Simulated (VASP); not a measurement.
Input of a VASP 6.6.1 run:

The input INCAR:

```
PREC = Accurate
ENCUT = 520
EDIFF = 1E-7
ISMEAR = -1
SIGMA = 0.08
LREAL = F
LASPH = T
NELM = 80
ALGO = Normal
ISIF = 2
LWAVE = F
LCHARG = T
GGA = PE
LELF = T
LVHAR = T
NBANDS = 16
```

Contents of KPOINTS:

```
Automatic mesh
0
Gamma
  15 15 8
```

Contents of POSCAR:

```
Co
1.0
    2.2699207476      0.0000000000      0.0000000000
   -1.1349603738      1.9658090320      0.0000000000
    0.0000000000      0.0000000000      3.7080788767
Co
2
Direct
    0.6666666667      0.3333333333      0.2598610000
    0.3333333333      0.6666666667      0.7401390000
```

Potentials or basis: VASP PAW PBE potentials, release 64 (Co).

Launch:

```console
$ cat potpaw_PBE.64/Co/POTCAR > POTCAR
$ mpirun -np 1 vasp_std > vasp.out
```

(1) Predict the band gap on the k mesh.

(2) Predict the pressure.

(3) What does it give for the largest force?

Results:

(1) zero (band 9 reaches 15.35 eV, above the bottom of band 10 at 13.26 eV).

(2) 94.7 GPa.

(3) 1.763 eV/Å.

Caveat: the run has no spin polarisation; forces of over 1 eV/Å act on the atoms, so gaps and moduli don't describe the material at rest.

Timing: the PBE single point behind this (2 atoms in its input) needed 27 s of wall time on one MPI rank of Intel Xeon 6975P-C (Granite Rapids). The host was shared, so the time is rough.
